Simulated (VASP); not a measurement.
Input of a VASP 6.6.1 run:

Contents of POSCAR:

```
MnO2
1.0
    4.4483408303      0.0000000185      0.0000000000
    0.0000000185      4.4483408303      0.0000000000
    0.0000000000      0.0000000000      2.8891862239
Mn O
2 4
Direct
    0.0000000000      0.0000000000      0.0000000000
    0.5000000000      0.5000000000      0.5000000000
    0.3057108500      0.3057108500      0.0000000000
    0.1942891492      0.8057108508      0.5000000000
    0.6942891500      0.6942891500      0.0000000000
    0.8057108508      0.1942891492      0.5000000000
```

File INCAR.step1:

```
SYSTEM = MnO2
PREC = Accurate
ENCUT = 520
ISMEAR = 0
SIGMA = 0.05
LREAL = .FALSE.
LASPH = .TRUE.
NELM = 150
ISPIN = 2
MAGMOM = 2.66 -2.66 0 0 0 0
LMAXMIX = 4
NBANDS = 38
GGA = PE
ALGO = Normal
EDIFF = 1E-4
LWAVE = .TRUE.
LCHARG = .FALSE.
```

Contents of INCAR.step2:

```
SYSTEM = MnO2
PREC = Accurate
ENCUT = 520
EDIFF = 1E-7
ISMEAR = 0
SIGMA = 0.05
LREAL = .FALSE.
LASPH = .TRUE.
NELM = 150
ALGO = Normal
ISIF = 2
LWAVE = .FALSE.
LCHARG = .TRUE.
ISPIN = 2
MAGMOM = 2.66 -2.66 0 0 0 0
LORBIT = 11
LMAXMIX = 4
METAGGA = R2SCAN
LMIXTAU = .TRUE.
LELF = .TRUE.
LVHAR = .TRUE.
NBANDS = 38
ISTART = 1
```

Contents of KPOINTS:

```
regular mesh
0
G
  6 6 10
  0 0 0
```

Potentials or basis: VASP PAW PBE potentials, release 64 (Mn_pv, O).

Launch:

```console
$ cat potpaw_PBE.64/Mn_pv/POTCAR potpaw_PBE.64/O/POTCAR > POTCAR
$ cp INCAR.step1 INCAR
$ mpirun -np 1 vasp_std > vasp.out
$ cp INCAR.step2 INCAR
$ mpirun -np 1 vasp_std > vasp.out
```

(1) Estimate the site moments.

(2) Estimate the net moment.

(3) What does it give for the band gap on the k mesh?

Results:

(1) Mn +2.74, -2.74; O -0.05, +0.05 (each value once) μB.

(2) 0.00 μB per cell.

(3) 0.31 eV (least direct gap 0.33 eV).

Caveat: the cell stands under tension.

Run time: the r2SCAN single point behind this (6 atoms in its input) took 16 min on one MPI rank of virtual AMD Turin. The host was shared with other jobs.
